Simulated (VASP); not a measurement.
**H21ClO10: single point with PBE+D3(BJ)**

System: H21ClO10.

```
O H Cl
1.0
     7.28171    0.00000    0.00000
     0.00000    7.28171    0.00000
     0.00000    0.00000    7.28171
O H Cl
10 21 1
Direct
  0.30691 0.67266 0.50502
  0.38911 0.16611 0.38782
  0.17694 0.88715 0.17753
  0.65492 0.33507 0.09718
  0.86373 0.07783 0.95945
  0.51257 0.94673 0.84594
  0.23946 0.44168 0.20236
  0.17287 0.08135 0.75495
  0.36191 0.47238 0.86164
  0.85869 0.65876 0.22969
  0.26560 0.78564 0.44476
  0.33581 0.59810 0.40047
  0.33412 0.25535 0.30049
  0.35231 0.05136 0.33662
  0.28639 0.84884 0.10980
  0.09941 0.78414 0.15717
  0.72101 0.23409 0.04014
  0.60425 0.28194 0.20759
  0.95870 0.09399 0.86662
  0.93587 0.02484 0.05952
  0.51296 0.83998 0.76385
  0.64030 0.97601 0.88303
  0.27672 0.46762 0.07251
  0.10721 0.44875 0.19648
  0.20330 0.14418 0.63977
  0.29786 0.06391 0.80515
  0.47982 0.42364 0.90324
  0.36059 0.53860 0.74697
  0.78616 0.55475 0.16904
  0.87558 0.61642 0.35959
  0.59540 0.22820 0.51243
  0.76659 0.28210 0.53765
```

```
Program                : VASP 6.6.1
Task                   : single point
Functional             : PBE
Dispersion             : D3(BJ)
Potentials or basis    : VASP PAW PBE potentials, release 64 (O, H, Cl)
Cutoff                 : 520 eV
k mesh                 : 1 × 1 × 1
Occupations            : fermi-dirac, width 0.05 eV
Spin                   : no spin polarisation
Dipole correction      : no
Further INCAR settings : LREAL = Auto; ALGO = Normal; EDIFF = 1e-06; NBANDS = 66
```

```
Pressure                   : 0.2 GPa
Largest force              : 1.946 eV/Å
Band gap on the k mesh     : 4.47 eV
Dispersion energy per atom : -0.033 eV
```

Forces on the atoms (eV/Å):
```
O    0.098  0.843  0.872
O    0.410  0.796  0.360
O    1.326  0.889  0.009
O   -0.657  1.263 -0.046
O   -0.452 -0.445  0.636
O   -0.003 -0.241  0.106
O    0.430  0.070 -0.313
O    0.318  0.249 -0.549
O   -0.503 -0.307  0.948
O   -0.227 -1.421  0.370
H   -0.176 -0.104  0.316
H    0.026 -0.882 -0.790
H   -0.320  0.521  0.110
H   -0.276 -1.145 -0.279
H    0.149  0.397 -0.268
H   -1.491 -1.231  0.217
H    0.926 -0.553 -0.534
H   -0.269 -0.108  0.418
H    0.695  0.201 -0.778
H   -0.107 -0.105  0.110
H    0.178  0.364  0.243
H   -0.103 -0.204 -0.249
H    0.087 -0.130 -0.120
H   -0.583  0.042  0.237
H   -0.289 -0.042  0.084
H   -0.172 -0.225  0.226
H    0.393  0.148 -0.382
H    0.292  0.260 -0.544
H    0.587  0.797  0.681
H   -0.310  0.344 -1.145
H    0.022 -0.077 -0.193
Cl   0.002  0.035  0.248
```

Stress tensor (GPa, compression positive):
```
-0.17 -0.35 -1.08
-0.35  0.85  0.31
-1.08  0.31 -0.20
```

Levels at points of the mesh, in eV from the valence-band top:
```csv
k point,band 40,band 41,band 42,band 43,band 44,band 45,band 46,band 47,band 48,band 49
"(0.00, 0.00, 0.00)",-0.68,-0.64,-0.54,-0.47,0.00,4.47,6.96,7.19,7.43,7.67
```

It took 110 s on 1 thread of Intel Xeon 8481C (shared host), peak memory 0.38 GiB.

Caveat: the k points lie up to 0.86 Å⁻¹ apart.
